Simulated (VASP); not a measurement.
## MgS: single point with PBE

The system is MgS.

```
Mg S
1.0
     3.89492    0.00000    0.00000
     0.00000    3.89492    0.00000
     0.00000    0.00000    5.07950
Mg S
2 2
Direct
  0.00000 0.00000 0.00000
  0.50000 0.50000 0.50000
  0.50000 0.50000 0.00000
  0.00000 0.00000 0.50000
```

* Program: VASP 6.6.1
* Task: single point
* Functional: PBE
* Potentials or basis: VASP PAW PBE potentials, release 64 (Mg, S)
* Cutoff: 600 eV
* k mesh: 8 × 8 × 6
* Occupations: gaussian, width 0.02 eV
* Spin: no spin polarisation
* Dipole correction: no
* Further INCAR settings: ALGO = Normal; EDIFF = 1e-06; NBANDS = 16

The pressure is -4.1 GPa and the band gap on the k mesh is 2.31 eV.

Stress tensor (GPa, compression positive):
```
-6.04  0.00  0.00
 0.00 -6.04  0.00
 0.00  0.00 -0.26
```

Levels at points of the mesh, in eV from the valence-band top:
| k point | band 4 | band 5 | band 6 | band 7 | band 8 | band 9 | band 10 | band 11 | band 12 | band 13 |
| --- | --- | --- | --- | --- | --- | --- | --- | --- | --- | --- |
| (0.00, 0.00, 0.00) | -1.82 | -1.82 | -0.39 | 0.00 | 0.00 | 2.31 | 2.93 | 4.35 | 7.65 | 7.65 |
| (0.50, 0.00, 0.00) | -3.21 | -2.28 | -2.28 | -0.77 | -0.77 | 5.18 | 5.18 | 6.80 | 6.80 | 7.55 |
| (0.50, 0.50, 0.00) | -3.88 | -1.83 | -1.83 | -1.17 | -1.17 | 2.62 | 2.62 | 4.65 | 4.65 | 10.72 |
| (0.00, 0.00, 0.50) | -2.69 | -1.05 | -1.05 | -1.05 | -1.05 | 4.76 | 4.76 | 5.69 | 5.69 | 7.95 |
| (0.50, 0.00, 0.50) | -4.51 | -0.71 | -0.71 | -0.55 | -0.55 | 4.24 | 4.24 | 6.29 | 6.29 | 7.21 |
| (0.50, 0.50, 0.50) | -2.85 | -2.85 | -2.85 | -2.61 | -2.61 | 5.26 | 5.26 | 7.93 | 7.93 | 7.93 |

Run time: 32 s on 1 thread of Intel Xeon 8481C, with other jobs on the host, peak memory 0.24 GiB.

Caveat: the stress differs along the axes, from -6 to -0 GPa. A k mesh can miss the band edges.
